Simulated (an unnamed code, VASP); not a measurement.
# Cu: VASP beside the unnamed code

```
CELL_PARAMETERS angstrom
-1.48090 1.48090 1.29080
1.48090 -1.48090 1.29080
1.48090 1.48090 -1.29080
ATOMIC_POSITIONS crystal
Cu 0.00000 0.00000 0.00000
```

Alike in both runs: task single point; functional LDA; k mesh 22 × 22 × 22; occupations gaussian, width 0.15 eV; no spin polarisation.

|  | VASP | unnamed code |
| --- | --- | --- |
| version | VASP 6.6.1 | unnamed code |
| potentials or method | VASP PAW LDA potentials, release 64 (Cu), cutoff 520 eV | scalar-relativistic, plane waves, PAW |
| valence electrons in the cell | 11 | 19 |

The unnamed code gave:

| Item | Value |
| --- | --- |
| gap on the k mesh at the Fermi level (eV) | none |
| pressure (GPa) | -5.6 |
| traceless stress, the component that is largest in VASP (GPa) | 1.43 |

**Question.** Estimate VASP's values.

**Answer.** gap on the k mesh at the Fermi level (eV): none; pressure (GPa): -4.7; traceless stress, the component that is largest in VASP (GPa): 1.49.

LDA's correlation is that of Perdew and Zunger in VASP and of Perdew and Wang (1992) in the unnamed code. A gap of «none» marks a metal or a gap that the smearing closes. VASP's potentials hold 11 valence electrons a cell and the unnamed code's 19, so a difference there can come from the potentials and not from the codes.

Time and hardware:

|  | VASP | unnamed code |
| --- | --- | --- |
| wall time | not given | 3.4 s |
| run on | 1 core | 1 thread |
| processor | Intel Xeon 6975P-C (Granite Rapids) | AMD EPYC 9R45 (Zen 5) |
| launch command | `mpirun -np 1 vasp_std > vasp.out` | `dft run input.yaml --threads 1 --pin off --max-ram 2048MiB --backend cpu --events-out ev --progress --plain --runs-dir out` |

Each time is that of a single run on a shared host, so it is rough. A run may also have computed things that aren't shown. The unnamed code was a development build.
